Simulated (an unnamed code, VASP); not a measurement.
# Two plane-wave programs on TiNi

The input INCAR:

```
SYSTEM = TiNi
ALGO = All ; EDIFF = 1E-6
ENCUT = 550 ; GGA = PS
GGA_COMPAT = .FALSE. ; ISEARCH = 1
ISIF = 2 ; ISMEAR = -1
ISPIN = 2 ; KPAR = 4
LASPH = .TRUE. ; LCHARG = .TRUE.
LMAXMIX = 4 ; LORBIT = 11
LREAL = .FALSE. ; LVHAR = .TRUE.
LWAVE = .FALSE. ; MAGMOM = 1 1 1 1
NBANDS = 34 ; NELM = 300
PREC = Accurate ; SIGMA = 0.05
```

Contents of KPOINTS:

```
k-points
0
G
  7 7 7
  0 0 0
```

File POSCAR:

```
TiNi
1.0
    3.7962945828      0.0000000000      0.0000000000
    0.0000000000      3.7962945828      0.0000000000
    0.0000000000      0.0000000000      3.6118449022
Ni Ti
2 2
Direct
    0.0000000000      0.0000000000      0.0000000000
    0.5000000000      0.5000000000      0.0000000000
    0.5000000000      0.0000000000      0.5191990000
    0.0000000000      0.5000000000      0.4808010000
```

input.yaml

```yaml
crystal:
  lattice:
    - [3.7962945828, 0.0, 0.0]
    - [0.0, 3.7962945828, 0.0]
    - [0.0, 0.0, 3.6118449022]
  atoms:
    - { symbol: Ni, position: [0.0, 0.0, 0.0], spin: 1.0 }
    - { symbol: Ni, position: [0.5, 0.5, 0.0], spin: 1.0 }
    - { symbol: Ti, position: [0.5, 0.0, 0.519199], spin: 1.0 }
    - { symbol: Ti, position: [0.0, 0.5, 0.480801], spin: 1.0 }
hamiltonian:
  xc: pbesol
  pseudopotentials: { kind: paw }
magnetization:
  spin_polarized: true
kpoints:
  mp_grid: { grid: [7, 7, 7] }
scf:
  occupations: { method: fermi_dirac, width: 0.05 }
output:
  forces: true
  stress: true
  eigenvalues: true
  write_density: true
  write_potential: true
  elf: true
  volumetric_format: npy
```

Alike in both runs: task single point; functional PBEsol; k mesh 7 × 7 × 7; occupations fermi-dirac, width 0.05 eV; collinear spin.

```csv
,VASP,unnamed code
version,VASP 6.6.1,unnamed code
potentials or method,"VASP PAW PBE potentials, release 64 (Ni, Ti_sv)",unnamed-code PAW
plane-wave cutoff (eV),550,420
valence electrons in the cell,44,60
```

|  | VASP | unnamed code | unnamed code less VASP |
| --- | --- | --- | --- |
| gap on the k mesh at the Fermi level (eV) | none | none | - |
| pressure (GPa) | -2.1 | -2.0 | +0.11 |
| traceless stress, the component that is largest in VASP (GPa) | -2.50 | -2.36 | +0.136 |
| rms of the force components (eV/Å) | 0.047 | 0.049 | +0.0025 |
| net moment per atom (μB) | 0.00 | 0.00 | -0.001 |

VASP's potentials were made for PBE, not for PBEsol. Atom by atom the forces differ by 0.002 eV/Å (rms over components). A gap of «none» marks a metal or a gap that the smearing closes. VASP's potentials hold 44 valence electrons a cell and the unnamed code's 60, so a difference there can come from the potentials and not from the codes.

Time and hardware:

|  | VASP | unnamed code |
| --- | --- | --- |
| wall time | not given | 21 s |
| run on | 4 cores (one MPI rank each) | 1 thread |
| processor | AMD EPYC 9R45 (Zen 5) | Intel Xeon at 2.3 GHz |
| launch command | `mpirun -np 4 vasp_std > vasp.out` | `dft run input.yaml --threads 1 --pin off --max-ram 3584MiB --backend cpu --events-out ev --progress --plain --runs-dir out` |

Each run was timed once on a shared host, so it is rough. A run may also have computed things that aren't shown. The unnamed code was a development build. These times show the scale of the cost.
